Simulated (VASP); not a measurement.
The system is Al5In2Ga4BP12.

```
CELL_PARAMETERS angstrom
-5.28275 -5.28275 0.00000
0.00000 5.28275 5.28275
-5.28275 5.28275 -5.28275
ATOMIC_POSITIONS crystal
B 0.00150 0.50067 0.99950
Al 0.50497 0.99880 0.00153
Al 0.00732 0.00749 0.99648
Al 0.83118 0.17112 0.66694
Al 0.50007 0.50144 0.00075
Al 0.17264 0.83446 0.33355
P 0.33041 0.16682 0.91474
P 0.83476 0.16986 0.91430
P 0.66753 0.33366 0.58361
P 0.16500 0.33279 0.58188
P 0.50027 0.50111 0.24755
P 0.00037 0.50159 0.24937
P 0.33356 0.67111 0.91418
P 0.84079 0.67384 0.91646
P 0.66845 0.83358 0.58562
P 0.16395 0.83612 0.58125
P 0.49808 0.99873 0.25045
P 0.99904 0.99288 0.25126
Ga 0.67013 0.33144 0.33466
Ga 0.16646 0.33569 0.33061
Ga 0.83552 0.66870 0.66619
Ga 0.66723 0.83677 0.33541
In 0.33310 0.16920 0.66594
In 0.33423 0.66363 0.66600
```

| Item | Value |
| --- | --- |
| Program | VASP 6.6.1 |
| Task | relaxation of cell and atoms |
| Functional | PBE |
| Potentials or basis | VASP PAW PBE potentials, release 64 (B, Al, P, Ga_d, In_d) |
| Cutoff | 560 eV |
| k mesh | 2 × 2 × 2, shifted |
| Occupations | gaussian, width 0.1 eV |
| Spin | no spin polarisation |

At the start: pressure 15.3 GPa; volume 18.43 Å³/atom.

Q: How do energy, volume and symmetry change on relaxing?

A: Over 17 steps the energy falls by 214.5 meV/atom and the volume is 20.79 Å³/atom (+12.8 %); space group P1 (No. 1, to 0.1 Å) before and after.

The path:
| step | energy change (eV) | largest force (eV/Å) | pressure (GPa) | volume (Å³) |
| --- | --- | --- | --- | --- |
| 1 | 0.0000 | 4.4193 | 15.28 | 442.29 |
| 2 | -3.0021 | 0.8769 | -7.11 | 564.53 |
| 3 | -4.1806 | 1.5017 | -1.62 | 515.56 |
| 4 | -4.1810 | 1.5369 | -1.40 | 514.02 |
| 5 | -4.6744 | 1.1370 | -0.65 | 506.43 |
| 6 | -4.9443 | 0.6610 | 0.82 | 495.29 |
| 7 | -5.0480 | 0.4559 | -0.17 | 500.19 |
| 8 | -5.0498 | 0.4178 | -0.06 | 499.61 |
| 9 | -5.0987 | 0.2550 | -0.09 | 499.55 |
| 10 | -5.1046 | 0.2698 | -0.09 | 499.52 |
| 11 | -5.1221 | 0.2224 | 0.10 | 498.40 |
| 12 | -5.1249 | 0.2080 | 0.21 | 497.73 |
| 13 | -5.1373 | 0.1438 | 0.00 | 498.99 |
| 14 | -5.1398 | 0.1250 | -0.15 | 499.89 |
| 15 | -5.1459 | 0.0502 | 0.00 | 498.88 |
| 16 | -5.1465 | 0.0572 | 0.06 | 498.47 |
| 17 | -5.1474 | 0.0344 | -0.04 | 498.98 |

Final structure:
```yaml
crystal:
  lattice:
    - [-5.50998, -5.44968, 0.03163]
    - [-0.02564, 5.44367, 5.50315]
    - [-5.51432, 5.48563, -5.51945]
  atoms:
    - { symbol: B, position: [0.99867, 0.49985, 0.00204] }
    - { symbol: Al, position: [0.50292, 0.00230, 0.00682] }
    - { symbol: Al, position: [0.99919, 0.00047, 0.99857] }
    - { symbol: Al, position: [0.83912, 0.17552, 0.67371] }
    - { symbol: Al, position: [0.50311, 0.50208, 0.00606] }
    - { symbol: Al, position: [0.16328, 0.82750, 0.31834] }
    - { symbol: P, position: [0.33489, 0.16887, 0.92683] }
    - { symbol: P, position: [0.85031, 0.20251, 0.92579] }
    - { symbol: P, position: [0.68669, 0.34270, 0.57410] }
    - { symbol: P, position: [0.14843, 0.33075, 0.56523] }
    - { symbol: P, position: [0.50308, 0.50397, 0.25420] }
    - { symbol: P, position: [0.99839, 0.50153, 0.21476] }
    - { symbol: P, position: [0.29905, 0.65107, 0.94161] }
    - { symbol: P, position: [0.85114, 0.65061, 0.92621] }
    - { symbol: P, position: [0.68377, 0.84229, 0.59514] }
    - { symbol: P, position: [0.15007, 0.82289, 0.56532] }
    - { symbol: P, position: [0.50394, 0.00063, 0.25517] }
    - { symbol: P, position: [0.99734, 0.99874, 0.24558] }
    - { symbol: Ga, position: [0.67694, 0.33871, 0.32493] }
    - { symbol: Ga, position: [0.16134, 0.33601, 0.31711] }
    - { symbol: Ga, position: [0.83939, 0.66244, 0.67365] }
    - { symbol: Ga, position: [0.67191, 0.83535, 0.34281] }
    - { symbol: In, position: [0.33466, 0.16914, 0.65847] }
    - { symbol: In, position: [0.32898, 0.66557, 0.67577] }
```

Cost: the PBE cell relaxation behind this (24 atoms in its input) took 13 min on 4 MPI ranks of AMD EPYC 9R45 (Zen 5). Command: `mpirun -np 4 vasp_std > vasp.out`. The host was shared with other jobs, which can slow a run.
